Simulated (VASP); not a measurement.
# CdSe (P6_3mc) in VASP: single point with LDA

Aim: the single point of CdSe with LDA.

Everything below comes from runs of VASP 6.6.1. Logs are shortened: lines on timing, memory, paths and dates and some standing lists are left out, and cuts for length are marked.

## 1. The cell of the first run

It takes space group P6_3mc (No. 186, hexagonal). The conventional cell has a = 4.346 Å, b = 4.346 Å, c = 7.090 Å, α = 90.00°, β = 90.00°, γ = 120.00°. Cd (site symmetry 3m) has 4 Se at 2.66 to 2.67 Å within 3.5 Å. Within 3.5 Å of Se (site symmetry 3m) lie 4 Cd at 2.66 to 2.67 Å.

## 2. Single point, LDA

INCAR reads:

```
SYSTEM = CdSe
PREC = Accurate
ENCUT = 500
EDIFF = 1E-6
ISMEAR = 0
SIGMA = 0.02
LREAL = .False.
LASPH = .True.
NELM = 120
ALGO = Normal
ISIF = 2
LWAVE = .False.
LCHARG = .False.
GGA = CA
NBANDS = 26
GGA_COMPAT = .False.
```

KPOINTS reads:

```
regular mesh
0
Gamma
  9 9 6
  0 0 0
```

POSCAR reads:

```
CdSe
1.0
    4.3460853823      0.0000000000      0.0000000000
   -2.1730426911      3.7638203480      0.0000000000
    0.0000000000      0.0000000000      7.0898398800
Cd Se
2 2
Direct
    0.6666666667      0.3333333333      0.4999533600
    0.3333333333      0.6666666667      0.9999533600
    0.6666666667      0.3333333333      0.8759066400
    0.3333333333      0.6666666667      0.3759066400
```

Potentials or basis: VASP PAW LDA potentials, release 64 (Cd, Se).

On the command line:

```console
$ cat potpaw_LDA.64/Cd/POTCAR potpaw_LDA.64/Se/POTCAR > POTCAR
$ mpirun -np 1 vasp_std > vasp.out
```

OUTCAR:

```text
SYSTEM = CdSe
   PREC = Accurate
   ENCUT = 500
   EDIFF = 1E-6
   ISMEAR = 0
   LREAL = .False.
   LASPH = .True.
   NELM = 120
   ISIF = 2
   GGA = CA

 ion  position               nearest neighbor table
   1  0.667  0.333  0.500-   4 2.66   4 2.66   4 2.66   3 2.67
   2  0.333  0.667  1.000-   3 2.66   3 2.66   3 2.66   4 2.67
   3  0.667  0.333  0.876-   2 2.66   2 2.66   2 2.66   1 2.67
   4  0.333  0.667  0.376-   1 2.66   1 2.66   1 2.66   2 2.67

  LATTYP: Found a hexagonal cell.
 ALAT       =     4.3460853823
 C/A-ratio  =     1.6313162896

  Lattice vectors:

 A1 = (   4.3460853823,   0.0000000000,   0.0000000000)
 A2 = (  -2.1730426911,   3.7638203480,   0.0000000000)
 A3 = (   0.0000000000,   0.0000000000,   7.0898398800)

Analysis of symmetry for initial positions (statically):
=====================================================================
 Subroutine PRICEL returns:
 Original cell was already a primitive cell.

 Routine SETGRP: Setting up the symmetry group for a
 hexagonal supercell.

 Subroutine GETGRP returns: Found 12 space group operations
 (whereof  6 operations were pure point group operations)
 out of a pool of 24 trial point group operations.

The static configuration has the point symmetry C_3v.
 The point group associated with its full space group is C_6v.

Analysis of symmetry for dynamics (positions and initial velocities):
=====================================================================
 Subroutine PRICEL returns:
 Original cell was already a primitive cell.

 Routine SETGRP: Setting up the symmetry group for a
 hexagonal supercell.

 Subroutine GETGRP returns: Found 12 space group operations
 (whereof  6 operations were pure point group operations)
 out of a pool of 24 trial point group operations.

The dynamic configuration has the point symmetry C_3v.
 The point group associated with its full space group is C_6v.

 Subroutine INISYM returns: Found 12 space group operations
 (whereof  6 operations are pure point group operations),
 and found     1 'primitive' translations

----------------------------------------------------------------------------------------

                                     Primitive cell

  volume of cell :     115.9748

  direct lattice vectors                    reciprocal lattice vectors
     4.346085382  0.000000000  0.000000000     0.230092120  0.132843748  0.000000000
    -2.173042691  3.763820348  0.000000000     0.000000000  0.265687495  0.000000000
     0.000000000  0.000000000  7.089839880     0.000000000  0.000000000  0.141046909

  length of vectors
     4.346085382  4.346085382  7.089839880     0.265687495  0.265687495  0.141046909

  position of ions in fractional coordinates (direct lattice)
     0.666666667  0.333333333  0.499953360
     0.333333333  0.666666667  0.999953360
     0.666666667  0.333333333  0.875906640
     0.333333333  0.666666667  0.375906640

  ion indices of the primitive-cell ions
   primitive index   ion index
                 1           1
                 2           2
                 3           3
                 4           4

----------------------------------------------------------------------------------------

 KPOINTS: regular mesh

Automatic generation of k-mesh.
 Grid dimensions read from file:
 generate k-points for:    9    9    6

 Generating k-lattice:

  Cartesian coordinates                     Fractional coordinates (reciprocal lattice)
     0.025565791  0.014760416  0.000000000     0.111111111 -0.000000000  0.000000000
     0.000000000  0.029520833  0.000000000     0.000000000  0.111111111  0.000000000
     0.000000000  0.000000000  0.023507818     0.000000000  0.000000000  0.166666667

  Length of vectors
     0.029520833  0.029520833  0.023507818

  Shift w.r.t. Gamma in fractional coordinates (k-lattice)
     0.000000000  0.000000000  0.000000000

 Subroutine IBZKPT returns following result:
 ===========================================

 Found     48 irreducible k-points:

 Following reciprocal coordinates:
            Coordinates               Weight
  0.000000  0.000000  0.000000      1.000000
  0.111111 -0.000000  0.000000      6.000000
  0.222222 -0.000000  0.000000      6.000000
  0.333333 -0.000000  0.000000      6.000000
  0.444444 -0.000000  0.000000      6.000000
  0.111111  0.111111  0.000000      6.000000
[... 16 lines left out ...]
  0.333333  0.222222  0.166667     24.000000
  0.333333  0.333333  0.166667      4.000000
 [... further k-points ...]
   k-points           NKPTS =     48   k-points in BZ     NKDIM =     48   number of bands    NBANDS=     26
   number of dos      NEDOS =    301   number of ions     NIONS =      4
   total plane-waves  NPLWV =  55296
   dimension x,y,z NGX =    32 NGY =   32 NGZ =   54
   dimension x,y,z NGXF=    64 NGYF=   64 NGZF=  108
   ions per type =               2   2
   NGX,Y,Z   is equivalent  to a cutoff of  12.24, 12.24, 12.66 a.u.
   NGXF,Y,Z  is equivalent  to a cutoff of  24.48, 24.48, 25.32 a.u.
 SYSTEM =  CdSe
   PREC   = accura    normal or accurate (medium, high low for compatibility)
   ISTART =      0    job   : 0-new  1-cont  2-samecut
   ICHARG =      2    charge: 1-file 2-atom 10-const
   ISPIN  =      1    spin polarized calculation?
   LNONCOLLINEAR =      F non collinear calculations
   LSORBIT =      F    spin-orbit coupling
   LASPH  =      T    aspherical Exc in radial PAW
   ENCUT  =  500.0 eV  36.75 Ry    6.06 a.u.   7.92  7.92 12.93*2*pi/ulx,y,z
   NELM   =    120;   NELMIN=  2; NELMDL= -5     # of ELM steps
   EDIFF  = 0.1E-05   stopping-criterion for ELM
   LREAL  =      F    real-space projection
   EDIFFG = 0.1E-04   stopping-criterion for IOM
   NSW    =      0    number of steps for IOM
   IBRION =     -1    ionic relax: 0-MD 1-quasi-New 2-CG
   NFREE  =      0    steps in history (QN), initial steepest desc. (CG)
   ISIF   =      2    stress and relaxation
   ISYM   =      2    0-nonsym 1-usesym 2-fastsym
   POTIM  = 0.5000    time-step for ionic-motion
   TEBEG  =    0.0;   TEEND  =   0.0 temperature during run
   PSTRESS=    0.0 pullay stress
   NELECT =      36.0000    total number of electrons
   NUPDOWN=      -1.0000    fix difference up-down
   EMIN   =  10.00;   EMAX   =-10.00  energy-range for DOS
   EFERMI =   0.00;   METHOD = LEGACY
   ISMEAR =     0;   SIGMA  =   0.02  broadening in eV -4-tet -1-fermi 0-gaus
   EFERMI_NEDOS =   21; number of points for ismear=-14 and -15
   IALGO  =     38    algorithm
   IMIX   =      4    mixing-type and parameters
     AMIX     =   0.40;   BMIX     =  1.00
     AMIX_MAG =   1.60;   BMIX_MAG =  1.00
  volume/ion in A,a.u.               =      28.99       195.66
  Fermi-wavevector in a.u.,A,eV,Ry     =   1.108463  2.094691 16.717341  1.228690
  Thomas-Fermi vector in A             =   2.244990
   LORBIT       =      0    0 simple, 1 ext, 2 COOP (PROOUT), +10 PAW based schemes
   GGA     = CA    functional components
   LHFCALC =     F    Hartree Fock is set to
   AEXX    =    0.0000 exact exchange contribution
   IVDW    =     0    specifies the selected vdW correction
   LEPSILON=     F    determine dielectric tensor
   LRPA    =     F    only Hartree local field effects (RPA)
 non-spin polarized calculation
 Gauss-broadening in eV      SIGMA  =   0.02
  energy-cutoff  :      500.00
  volume of cell :      115.97
 maximum number of plane-waves:      2976
 NGX is ok and might be reduce to    32

 number of electron      36.0000002 magnetization

 Free energy of the ion-electron system (eV)
  ---------------------------------------------------
  ext. energy  EPLUGINS =         0.00000000
  ---------------------------------------------------
  free energy    TOTEN  =       -13.45633538 eV

  energy without entropy =      -13.45633538  energy(sigma->0) =      -13.45633538

 E-fermi :   0.6770     XC(G=0):  -9.1516

 val. band max:        0.5729809482   @ k =   0.0000   0.0000   0.0000
 cond. band min:       0.9271750312   @ k =   0.0000   0.0000   0.0000
 fundamental gap:      0.3541940830
 Fermi energy:         0.6769915559

 k-point     1 :       0.0000    0.0000    0.0000
  band No.  band energies     occupation
      1     -11.9138      2.00000
      2     -11.5558      2.00000
      3      -7.2718      2.00000
      4      -7.2662      2.00000
      5      -7.2662      2.00000
      6      -7.2038      2.00000
[... 18 lines left out ...]
     25       7.4359      0.00000
     26       7.9403      0.00000

 k-point     2 :       0.1111   -0.0000    0.0000
  band No.  band energies     occupation
      1     -11.8776      2.00000
      2     -11.5391      2.00000
      3      -7.2614      2.00000
      4      -7.2533      2.00000
      5      -7.2384      2.00000
      6      -7.1883      2.00000
[... 18 lines left out ...]
     25       7.7157      0.00000
     26       7.7407      0.00000

 k-point     3 :       0.2222   -0.0000    0.0000
  band No.  band energies     occupation
      1     -11.7822      2.00000
      2     -11.4993      2.00000
      3      -7.2330      2.00000
      4      -7.2238      2.00000
      5      -7.1640      2.00000
      6      -7.1414      2.00000
[... 18 lines left out ...]
     25       7.5821      0.00000
     26       8.4402      0.00000

 k-point     4 :       0.3333   -0.0000    0.0000
  band No.  band energies     occupation
      1     -11.6646      2.00000
      2     -11.4616      2.00000
      3      -7.2070      2.00000
      4      -7.1973      2.00000
      5      -7.1003      2.00000
      6      -7.0914      2.00000
[... 18 lines left out ...]
     25       8.2273      0.00000
     26       8.5133      0.00000

 k-point     5 :       0.4444   -0.0000    0.0000
  band No.  band energies     occupation
      1     -11.5759      2.00000
      2     -11.4480      2.00000
      3      -7.1944      2.00000
      4      -7.1850      2.00000
      5      -7.0606      2.00000
      6      -7.0553      2.00000
[... 18 lines left out ...]
     25       8.2612      0.00000
     26       9.6371      0.00000

 k-point     6 :       0.1111    0.1111    0.0000
  band No.  band energies     occupation
      1     -11.8117      2.00000
      2     -11.5110      2.00000
      3      -7.2398      2.00000
      4      -7.2336      2.00000
      5      -7.1859      2.00000
      6      -7.1622      2.00000
[... 427 lines left out ...]
 k-point    21 :       0.4444    0.1111    0.1667
  band No.  band energies     occupation
      1     -11.5406      2.00000
      2     -11.4536      2.00000
      3      -7.1876      2.00000
      4      -7.1733      2.00000
      5      -7.0745      2.00000
      6      -7.0632      2.00000
[... 18 lines left out ...]
     25       8.2380      0.00000
     26       9.6523      0.00000

 k-point    22 :       0.2222    0.2222    0.1667
  band No.  band energies     occupation
      1     -11.5960      2.00000
      2     -11.4597      2.00000
      3      -7.1976      2.00000
      4      -7.1702      2.00000
      5      -7.0988      2.00000
      6      -7.0849      2.00000
[... 18 lines left out ...]
     25       7.9588      0.00000
     26       8.9470      0.00000

 k-point    23 :       0.3333    0.2222    0.1667
  band No.  band energies     occupation
      1     -11.5231      2.00000
      2     -11.4548      2.00000
      3      -7.1972      2.00000
      4      -7.1439      2.00000
      5      -7.0847      2.00000
      6      -7.0633      2.00000
[... 18 lines left out ...]
     25       8.3911      0.00000
     26       9.0033      0.00000

 k-point    24 :       0.3333    0.3333    0.1667
  band No.  band energies     occupation
      1     -11.4757      2.00000
      2     -11.4757      2.00000
      3      -7.2014      2.00000
      4      -7.1047      2.00000
      5      -7.1047      2.00000
      6      -7.0582      2.00000
[... 18 lines left out ...]
     25       8.6099      0.00000
     26       8.6099      0.00000

 [... further k-points ...]

------------------------ aborting loop because EDIFF is reached ----------------------------------------

  FORCE on cell =-STRESS in cart. coord.  units (eV):
  Direction    XX          YY          ZZ          XY          YZ          ZX
  --------------------------------------------------------------------------------------
  -------------------------------------------------------------------------------------
  Total       -2.1345133     -2.1345133     -2.1145021     -0.0000000      0.0000000      0.0000000
  in kB      -29.4880386    -29.4880386    -29.2115859     -0.0000000      0.0000000      0.0000000
  external PRESSURE =     -29.3958877 kB  Pullay stress =       0.0000000 kB

 VOLUME and BASIS-vectors are now :
 -----------------------------------------------------------------------------
  energy-cutoff  :      500.00
  volume of cell :      115.97
      direct lattice vectors                 reciprocal lattice vectors
     4.346085382  0.000000000  0.000000000     0.230092120  0.132843748  0.000000000
    -2.173042691  3.763820348  0.000000000     0.000000000  0.265687495  0.000000000
     0.000000000  0.000000000  7.089839880     0.000000000  0.000000000  0.141046909

 POSITION                                       TOTAL-FORCE (eV/Angst)
 -----------------------------------------------------------------------------------
      2.17304      1.25461      3.54459        -0.000000      0.000000      0.001331
     -0.00000      2.50921      7.08951         0.000000      0.000000      0.001331
      2.17304      1.25461      6.21004        -0.000000      0.000000     -0.001331
     -0.00000      2.50921      2.66512         0.000000     -0.000000     -0.001331
 -----------------------------------------------------------------------------------
    total drift:                               -0.000000      0.000000     -0.000513

  FREE ENERGIE OF THE ION-ELECTRON SYSTEM (eV)
  ---------------------------------------------------
  free  energy   TOTEN  =       -13.4563353839 eV

  energy  without entropy=      -13.4563353839  energy(sigma->0) =      -13.45633538
```

It took 96 s on 1 thread of Intel Xeon (Emerald Rapids), shared host; peak memory 0.26 GiB.

What came out:

```
Free energy            : -13.4563 eV
Pressure               : -2.9 GPa
Band gap on the k mesh : 0.35 eV
```

Levels at points of the mesh, in eV from the valence-band top:
```csv
k point,band 14,band 15,band 16,band 17,band 18,band 19,band 20,band 21,band 22,band 23
"(0.00, 0.00, 0.00)",-0.74,-0.74,-0.05,0.00,0.00,0.35,1.97,5.71,5.71,6.00
"(0.00, 0.00, 0.50)",-2.67,-0.39,-0.39,-0.39,-0.39,2.12,2.12,5.63,5.63,6.12
```

Caveat: semilocal functionals underestimate gaps, and a narrow one can read as zero.
